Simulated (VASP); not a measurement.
Wanted: the native input for a VASP 6.6.1 run.

| Quantity | Value |
| --- | --- |
| Task | single point |
| Functional | PBEsol |
| Potentials or basis | VASP PAW PBE potentials, release 64 (O, S, Mg) |
| Cutoff | 600 eV |
| k mesh | 6 × 6 × 6 |
| Occupations | gaussian, width 0.01 eV |
| Spin | no spin polarisation |
| Dipole correction | no |
| Further INCAR settings | ALGO = Normal; EDIFF = 1e-06; NBANDS = 16 |

The structure of Mg2SO lies in POSCAR:

```
Mg2SO
1.0
    1.6699627494      0.9641534429      5.4974881941
   -1.6699627494      0.9641534429      5.4974881941
    0.0000000000     -1.9283068857      5.4974881941
O S Mg
1 1 2
Direct
    1.0000000000      0.0000000000      0.0000000000
    0.5000000000      0.5000000000      0.5000000000
    0.2616612352      0.2616612352      0.2616612352
    0.7383387648      0.7383387648      0.7383387648
```

One way to write it, as run:

INCAR

```
SYSTEM = Mg2SO
  PREC = Accurate
  ENCUT = 600
  EDIFF = 1E-6
  ISMEAR = 0
  SIGMA = 0.01
  LREAL = .False.
  LASPH = .True.
  NELM = 120
  ALGO = Normal
  ISIF = 2
  LWAVE = .False.
  LCHARG = .False.
  GGA = PS
  NBANDS = 16
  GGA_COMPAT = .False.
```

KPOINTS

```
Automatic mesh
0
Gamma
  6 6 6
  0 0 0
```

Potentials or basis: VASP PAW PBE potentials, release 64 (O, S, Mg).

Command:

```bash
$ cat potpaw_PBE.64/O/POTCAR potpaw_PBE.64/S/POTCAR potpaw_PBE.64/Mg/POTCAR > POTCAR
$ mpirun -np 1 vasp_std > vasp.out
```

Results of the run:

| Property | Result |
| --- | --- |
| Pressure | -0.7 GPa |
| Largest force | 0.022 eV/Å |
| Band gap on the k mesh | 0.85 eV |

Caveat: the PAW data sets were made with another functional, which shifts forces and pressure a little.

It used 69 s of CPU time on 1 thread of Intel(R) Xeon(R) Processor (Emerald Rapids), with other jobs on the host.
